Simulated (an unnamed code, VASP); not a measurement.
Pt3Pb: VASP beside the unnamed code

INCAR

```
SYSTEM = Pt3Pb
PREC = Accurate
ENCUT = 520
EDIFF = 1E-8
ISMEAR = -1
SIGMA = 0.03
LREAL = .FALSE.
LASPH = .TRUE.
NELM = 100
ALGO = Normal
ISIF = 2
LWAVE = .FALSE.
LCHARG = .FALSE.
LEFG = .TRUE.
NBANDS = 30
```

File KPOINTS:

```
regular mesh
0
G
  9 9 9
  0 0 0
```

Contents of POSCAR:

```
Pt3Pb
1.0
    4.0580000000      0.0405800000      0.0405800000
    0.0405800000      4.0580000000      0.0405800000
    0.0405800000      0.0405800000      4.0580000000
Pt Pb
3 1
Direct
    0.0000000000      0.5000000000      0.5000000000
    0.5000000000      0.0000000000      0.5000000000
    0.5000000000      0.5000000000      0.0000000000
    0.0000000000      0.0000000000      0.0000000000
```

Input for the unnamed code:

```yaml
crystal:
  lattice:
    - [4.058, 0.04058, 0.04058]
    - [0.04058, 4.058, 0.04058]
    - [0.04058, 0.04058, 4.058]
  atoms:
    - { symbol: Pt, position: [0.0, 0.5, 0.5] }
    - { symbol: Pt, position: [0.5, 0.0, 0.5] }
    - { symbol: Pt, position: [0.5, 0.5, 0.0] }
    - { symbol: Pb, position: [0.0, 0.0, 0.0] }
kpoints:
  mp_grid: { grid: [9, 9, 9] }
scf:
  occupations: { method: fermi_dirac, width: 0.03 }
hamiltonian:
  xc: lda
  pseudopotentials: { kind: all_electron, datasets: crystal }
output:
  forces: true
  stress: true
  eigenvalues: true
  efg: { contact_densities: true }
```

Change from the starting cell: equal xy, yz and zx shear strains of +2 %, crystal datasets.

Alike in both runs: task electric field gradients; functional LDA; k mesh 9 × 9 × 9; occupations fermi-dirac, width 0.03 eV; no spin polarisation.

```csv
,VASP,unnamed code
version,VASP 6.6.1,unnamed code
potentials or method,"VASP PAW LDA potentials, release 64 (Pt, Pb_d), cutoff 520 eV","all-electron PAW with datasets made for the crystal, scalar-relativistic"
```

|  | VASP | unnamed code | unnamed code less VASP |
| --- | --- | --- | --- |
| pressure (GPa) | -2.0 | -2.6 | -0.61 |
| traceless stress, the component that is largest in VASP (GPa) | -1.29 | -1.23 | +0.052 |
| size of Vzz on the site where it differs most (V/Å²) | 150.6 | 161.8 | +11.20 |

LDA's correlation is that of Perdew and Zunger in VASP and of Perdew and Wang (1992) in the unnamed code. The unnamed code ran all-electron here, and VASP with PAW potentials.

Neither program's run includes spin-orbit coupling.

Run times:

- unnamed code: 43 s of wall time on 1 thread of an Arm Neoverse V1, started by `dft run input.yaml --threads 1 --pin off --max-ram 4096MiB --backend cpu --events-out ev --progress --plain --runs-dir out`.

Each run was timed once on a host shared with other jobs, which can slow it. A run may also have computed things that aren't shown. The unnamed code was a development build.
